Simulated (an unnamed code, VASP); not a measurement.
Two plane-wave programs on TiSi2

```
CELL_PARAMETERS angstrom
-1.47287 1.71213 4.21208
1.47287 -1.71213 4.21208
1.47287 1.71213 -4.21208
ATOMIC_POSITIONS crystal
Ti 0.00000 0.00000 0.00000
Si 0.67008 0.67008 0.00000
Si 0.32992 0.32992 0.00000
```

Alike in both runs: task single point; functional r2SCAN; k mesh 12 × 12 × 12; occupations fermi-dirac, width 0.05 eV; no spin polarisation.

```csv
,VASP,unnamed code
version,VASP 6.6.1,unnamed code
potentials or method,"VASP PAW PBE potentials, release 64 (Ti_sv, Si)",unnamed-code PAW
plane-wave cutoff (eV),520,500
valence electrons in the cell,20,20
```

|  | VASP | unnamed code | unnamed code less VASP |
| --- | --- | --- | --- |
| gap on the k mesh at the Fermi level (eV) | none | none | - |
| pressure (GPa) | -2.1 | -2.4 | -0.30 |
| traceless stress, the component that is largest in VASP (GPa) | -0.73 | -0.74 | -0.014 |
| rms of the force components (eV/Å) | 0.026 | 0.021 | -0.0059 |

VASP's potentials were made for PBE, not for r2SCAN. Atom by atom the forces differ by 0.006 eV/Å (rms over components). A gap of «none» marks a metal or a gap that the smearing closes.

Cost of the runs:

|  | VASP | unnamed code |
| --- | --- | --- |
| wall time | not given | 11 s |
| run on | 1 core | 2 threads |
| processor | Intel Xeon 8259CL | Arm Neoverse V1 |
| launch command | `mpirun -np 1 vasp_std > vasp.out` | `dft run input.yaml --threads 2 --pin off --max-ram 5632MiB --backend cpu --events-out ev --progress --plain --runs-dir out` |

Each time is that of a single run on a host shared with other jobs, which can slow it. A run may also have computed things that aren't shown. The unnamed code was a development build. These times show the scale of the cost.
